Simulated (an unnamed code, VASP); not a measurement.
# InGaTe3 in VASP and in the unnamed code

The input INCAR:

```
SYSTEM = InGaTe3
PREC = Accurate
ENCUT = 600
EDIFF = 1E-6
ISMEAR = 0
SIGMA = 0.1
LREAL = .FALSE.
LASPH = .TRUE.
NELM = 60
ALGO = Normal
ISIF = 3
LWAVE = .FALSE.
LCHARG = .FALSE.
GGA = PE
IBRION = 2
NSW = 100
EDIFFG = -0.01
```

The input KPOINTS:

```
Automatic mesh
0
G
  12 12 4
  0 0 0
```

File POSCAR:

```
InGaTe3
1.0
    5.3461452542      0.0000000000      0.0000000000
   -2.6730726271      4.6298976024      0.0000000000
    0.0000000000      0.0000000000      9.1704370880
In Ga Te
1 1 3
Direct
    0.0000000000      0.0000000000      0.4542339119
    0.0000000000      0.0000000000      0.1589188251
    0.3333333333      0.6666666667      0.5712506557
    0.6666666667      0.3333333333      0.5712506557
    0.0000000000      0.0000000000      0.8991931815
```

Input for the unnamed code:

```yaml
crystal:
  lattice:
    - [5.3461452542, 0.0, 0.0]
    - [-2.6730726271, 4.6298976024, 0.0]
    - [0.0, 0.0, 9.170437088]
  atoms:
    - { symbol: In, position: [0.0, 0.0, 0.4542339119] }
    - { symbol: Ga, position: [0.0, 0.0, 0.1589188251] }
    - { symbol: Te, position: [0.3333333333, 0.6666666667, 0.5712506557] }
    - { symbol: Te, position: [0.6666666667, 0.3333333333, 0.5712506557] }
    - { symbol: Te, position: [0.0, 0.0, 0.8991931815] }
basis:
  ecutwfc: 420
kpoints:
  mp_grid: { grid: [12, 12, 4] }
hamiltonian:
  xc: pbe
scf:
  occupations: { method: gaussian, width: 0.1 }
output:
  forces: true
  stress: true
  eigenvalues: true
relax:
  adjacent_minimum: "off"
  f_tol: 0.01
  max_steps: 80
  cell: { stress_tol: 0.05 }
```

Alike in both runs: task relaxation of cell and atoms; functional PBE; k mesh 12 × 12 × 4; occupations gaussian, width 0.1 eV; no spin polarisation.

```csv
,VASP,unnamed code
version,VASP 6.6.1,unnamed code
potentials or method,"VASP PAW PBE potentials, release 64 (In_d, Ga_d, Te)","scalar-relativistic, plane waves, PAW"
plane-wave cutoff (eV),600,420
valence electrons in the cell,44,74
```

VASP gave:

* gap on the k mesh at the Fermi level, each at its own relaxed structure (eV): none
* relaxed volume (Å³/atom): 44.30
* relaxed length of the cell vector where the two differ most in proportion (Å): 8.835

Task: Which values does the unnamed code return?

Result: gap on the k mesh at the Fermi level, each at its own relaxed structure (eV): none; relaxed volume (Å³/atom): 44.37; relaxed length of the cell vector where the two differ most in proportion (Å): 8.869.

A gap of «none» marks a metal or a gap that the smearing closes. VASP's potentials hold 44 valence electrons a cell and the unnamed code's 74, so a difference there can come from the potentials and not from the codes.

Neither program's run includes spin-orbit coupling.

Time and hardware:

|  | VASP | unnamed code |
| --- | --- | --- |
| wall time | not given | 124 s |
| run on | 1 core | 1 thread |
| processor | Intel Xeon Platinum 8259CL (Skylake/Cascade Lake) | AMD EPYC 9R45 (Zen 5) |
| launch command | `mpirun -np 1 vasp_std > vasp.out` | `dft run input.yaml --threads 1 --pin off --max-ram 2560MiB --backend cpu --events-out ev --progress --plain --runs-dir out` |

Each run was timed once on a host shared with other jobs, which can slow it. The unnamed code's time covers its whole relaxation, of 7 steps. The unnamed code was a development build. These times show the scale of the cost.
